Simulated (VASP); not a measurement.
ScV2WS2: single point with PBE

ScV2WS2:

```
Sc V W S
1.0
     4.11985    0.00000    0.00000
    -2.05992    3.56789    0.00000
     0.00000    0.00000   12.25364
Sc V W S
2 4 2 4
Direct
  0.00000 0.00000 0.25000
  0.00000 0.00000 0.75000
  0.66667 0.33333 0.42482
  0.66667 0.33333 0.92482
  0.33333 0.66667 0.07518
  0.33333 0.66667 0.57518
  0.00000 0.00000 0.50000
  0.00000 0.00000 0.00000
  0.66667 0.33333 0.12690
  0.66667 0.33333 0.62690
  0.33333 0.66667 0.37310
  0.33333 0.66667 0.87310
```

```
Program                : VASP 6.6.1
Task                   : single point
Functional             : PBE
Potentials or basis    : VASP PAW PBE potentials, release 64 (Sc_sv, V_sv, W_sv, S)
Cutoff                 : 520 eV
k mesh                 : 6 × 6 × 2
Occupations            : gaussian, width 0.2 eV
Spin                   : no spin polarisation
Dipole correction      : no
Further INCAR settings : ALGO = Normal; EDIFF = 1e-06; NBANDS = 75
```

```
Pressure               : 0.5 GPa
Largest force          : 0.028 eV/Å
Band gap on the k mesh : zero (bands 63 and 64 overlap by 0.56 eV)
```

Forces in eV/Å, atoms in the order of the input:
```
Sc   0.000  0.000  0.000
Sc   0.000  0.000  0.000
V    0.000  0.000 -0.003
V    0.000  0.000 -0.003
V    0.000  0.000  0.003
V    0.000  0.000  0.003
W    0.000  0.000  0.000
W    0.000  0.000  0.000
S    0.000  0.000  0.028
S    0.000  0.000  0.028
S    0.000  0.000 -0.028
S    0.000  0.000 -0.028
```

Stress tensor (GPa, compression positive):
```
0.64 0.00 0.00
0.00 0.64 0.00
0.00 0.00 0.35
```

Levels at points of the mesh, in eV from the Fermi level:
```
           k point  band 60  band 61  band 62  band 63  band 64  band 65  band 66  band 67
(0.00, 0.00, 0.00)    -0.85    -0.85    -0.23     0.20     0.35     0.35     0.46     0.46
(0.50, 0.00, 0.00)    -0.30    -0.23    -0.18    -0.14    -0.09     0.20     0.38     0.46
(0.00, 0.00, 0.50)    -0.14    -0.14    -0.14    -0.04    -0.04     0.31     0.31     0.50
(0.50, 0.00, 0.50)    -0.29    -0.23    -0.23    -0.18    -0.18     0.31     0.31     0.53
```

Wall time 3.3 min on 1 thread of Intel(R) Xeon(R) Platinum 8488C (Sapphire Rapids) (shared host), peak memory 0.4 GiB.

Caveat: spin-orbit coupling is left out, which moves the levels of the heavy elements; the run has no spin polarisation. With open d or f shells a metallic result of PBE can be an artefact of self-interaction; +U or a hybrid may open a gap.
